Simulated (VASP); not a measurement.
Input of a VASP 6.6.1 run:

File INCAR:

```
SYSTEM = Ti2SeS
PREC = Accurate ; ENCUT = 500
EDIFF = 1E-6 ; ISMEAR = 0
SIGMA = 0.1 ; LREAL = .FALSE.
LASPH = .TRUE. ; NELM = 120
ALGO = Normal ; ISIF = 2
LWAVE = .FALSE. ; LCHARG = .FALSE.
GGA = PE ; NBANDS = 26
GGA_COMPAT = .FALSE.
```

The input KPOINTS:

```
regular mesh
0
G
  12 12 6
  0 0 0
```

Contents of POSCAR:

```
Ti2SeS
1.0
    3.3813675943      0.0000000000      0.0000000000
   -1.6906837971      2.9283502362      0.0000000000
    0.0000000000      0.0000000000      6.6684934860
Ti Se S
2 1 1
Direct
    0.0000000000      0.0000000000      0.2379074483
    0.0000000000      0.0000000000      0.7620925517
    0.3333333333      0.6666666667      0.5000000000
    0.3333333333      0.6666666667      0.0000000000
```

Potentials or basis: VASP PAW PBE potentials, release 64 (Ti_sv, Se, S).

Run with:

```sh
$ cat potpaw_PBE.64/Ti_sv/POTCAR potpaw_PBE.64/Se/POTCAR potpaw_PBE.64/S/POTCAR > POTCAR
$ mpirun -np 1 vasp_std > vasp.out
```

Q: Estimate the pressure.

A: -3.4 GPa.

Q: Predict the band gap on the k mesh.

A: Zero (bands 18 and 19 overlap by 0.18 eV).

Forces on the atoms (eV/Å):
```
Ti   0.000  0.000 -0.003
Ti   0.000  0.000  0.003
Se   0.000  0.000  0.000
S    0.000  0.000  0.000
```

Caveat: the cell stands under tension.

The PBE single point behind this (4 atoms in its input) needed 2.9 min of wall time on one MPI rank of Intel Xeon 8481C. The host was shared with other jobs, which can slow a run.
